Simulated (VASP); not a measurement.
Here is a VASP 6.6.1 calculation.

File INCAR:

```
ALGO = Normal ; EDIFF = 1E-6
ENCUT = 500 ; GGA = PS
GGA_COMPAT = F ; ISIF = 2
ISMEAR = 0 ; LASPH = T
LCHARG = T ; LELF = T
LREAL = F ; LVHAR = T
LWAVE = F ; NBANDS = 11
NELM = 120 ; PREC = Accurate
SIGMA = 0.01
```

Contents of KPOINTS:

```
k-points
0
Gamma
  10 10 10
```

File POSCAR:

```
Si
1.0
    0.0000000000      2.7711670390      2.6730548290
    2.7711670390      0.0000000000      2.6730548290
    2.7711670390      2.7711670390      0.0000000000
Si
2
Direct
    0.0000000000      0.0000000000      0.0000000000
    0.2500000000      0.2500000000      0.2500000000
```

Potentials or basis: VASP PAW PBE potentials, release 64 (Si).

Launch:

```console
$ cat potpaw_PBE.64/Si/POTCAR > POTCAR
$ mpirun -np 1 vasp_std > vasp.out
```

(1) What does it give for the pressure?

(2) Predict the band gap on the k mesh.

## Answers

(1) -2.0 GPa.

(2) 0.14 eV (least direct gap 2.26 eV).

Caveat: the PAW data sets were made with another functional, which shifts forces and pressure a little.

Time and hardware: the PBEsol single point behind this (2 atoms in its input) took 61 s on one MPI rank of AMD EPYC 7R13. The host was shared with other jobs, which can slow a run.
